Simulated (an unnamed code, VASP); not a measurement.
# Two plane-wave programs on Rb

INCAR

```
PREC = Accurate ; ENCUT = 520
EDIFF = 1E-7 ; ISMEAR = 0
SIGMA = 0.1 ; LREAL = F
LASPH = T ; NELM = 60
ALGO = Normal ; ISIF = 2
LWAVE = F ; LCHARG = F
GGA = PS ; NBANDS = 10
```

The input KPOINTS:

```
Automatic mesh
0
Gamma
  10 10 10
```

POSCAR

```
Rb
1.0
   -2.8302493294      2.8302493294      2.8302493294
    2.8302493294     -2.8302493294      2.8302493294
    2.8302493294      2.8302493294     -2.8302493294
Rb
1
Direct
    0.0000000000      0.0000000000      0.0000000000
```

Input for the unnamed code:

```yaml
crystal:
  lattice:
    - [-2.8302493294, 2.8302493294, 2.8302493294]
    - [2.8302493294, -2.8302493294, 2.8302493294]
    - [2.8302493294, 2.8302493294, -2.8302493294]
  atoms:
    - { symbol: Rb, position: [0.0, 0.0, 0.0] }
basis:
  ecutwfc: 420
kpoints:
  mp_grid: { grid: [10, 10, 10] }
hamiltonian:
  xc: pbesol
scf:
  occupations: { method: gaussian, width: 0.1 }
output:
  forces: true
  stress: true
  eigenvalues: true
```

Alike in both runs: task single point; functional PBEsol; k mesh 10 × 10 × 10; occupations gaussian, width 0.1 eV; no spin polarisation.

```csv
,VASP,unnamed code
version,VASP 6.6.1,unnamed code
potentials or method,"VASP PAW PBE potentials, release 64 (Rb_sv)","scalar-relativistic, plane waves, PAW"
plane-wave cutoff (eV),520,420
valence electrons in the cell,9,9
```

```csv
,VASP,unnamed code,unnamed code less VASP
gap on the k mesh at the Fermi level (eV),none,none,-
pressure (GPa),-0.1,-0.1,0.00
```

VASP's potentials were made for PBE, not for PBEsol. A gap of «none» marks a metal or a gap that the smearing closes. The functional is the same, so the differences come from potentials, cutoffs and numerics.

How long it took:

|  | unnamed code | VASP |
| --- | --- | --- |
| wall time | 2.1 s | not given |
| run on | 1 thread | 1 core |
| processor | Arm Neoverse V2 | Intel Xeon Platinum 8488C (Sapphire Rapids) |
| launch command | `dft run input.yaml --threads 1 --pin off --max-ram 2560MiB --backend cpu --events-out ev --progress --plain --runs-dir out` | `mpirun -np 1 vasp_std > vasp.out` |

Each run was timed once on a host shared with other jobs, which can slow it. A run may also have computed things that aren't shown. The unnamed code was a development build. These times show the scale of the cost.
